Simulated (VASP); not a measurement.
Write the native input for VASP 6.6.1 that does the following.

```yaml
Task: single point
Functional: PBEsol
Potentials_or_basis: VASP PAW PBE potentials, release 64 (Si, N)
Cutoff: 520 eV
k_mesh: 6 × 6 × 6
Occupations: gaussian, width 0.02 eV
Spin: no spin polarisation
Dipole_correction: no
Further_INCAR_settings: ALGO = Normal; EDIFF = 1e-06; NBANDS = 45
```

The structure of Si3N4 lies in POSCAR:

```
Si3N4
1.0
   -3.2908409992      3.2908409992      3.2908409992
    3.2908409992     -3.2908409992      3.2908409992
    3.2908409992      3.2908409992     -3.2908409992
Si N
6 8
Direct
    0.2500000000      0.1250000000      0.8750000000
    0.8750000000      0.2500000000      0.1250000000
    0.7500000000      0.3750000000      0.6250000000
    0.6250000000      0.7500000000      0.3750000000
    0.1250000000      0.8750000000      0.2500000000
    0.3750000000      0.6250000000      0.7500000000
    0.5658240346      0.5658240346      0.5658240346
    0.4341759654      0.5000000000      0.0000000000
    0.5000000000      0.0000000000      0.9341759654
    0.0000000000      0.4341759654      0.5000000000
    0.9341759654      0.5000000000      0.0000000000
    0.0658240346      0.0658240346      0.0658240346
    0.0000000000      0.9341759654      0.5000000000
    0.5000000000      0.0000000000      0.4341759654
```

One way to write it, as run:

INCAR

```
  PREC = Accurate
  ENCUT = 520
  EDIFF = 1E-6
  ISMEAR = 0
  SIGMA = 0.02
  LREAL = False
  LASPH = True
  NELM = 100
  ALGO = Normal
  ISIF = 2
  LWAVE = False
  LCHARG = False
  GGA = PS
  NBANDS = 45
```

KPOINTS

```
regular mesh
0
Gamma
  6 6 6
```

Potentials or basis: VASP PAW PBE potentials, release 64 (Si, N).

Run with:

```sh
$ cat potpaw_PBE.64/Si/POTCAR potpaw_PBE.64/N/POTCAR > POTCAR
$ mpirun -np 1 vasp_std > vasp.out
```

Results of the run:

- Pressure: -13.5 GPa
- Band gap on the k mesh: 3.73 eV (least direct gap 3.95 eV)

Caveat: the cell stands under tension; the PAW data sets were made with another functional, which shifts forces and pressure a little.

Run time: 58 s on 1 thread of AMD EPYC 9R45 96-Core Processor (Zen 5) (shared host), peak memory 0.25 GiB.
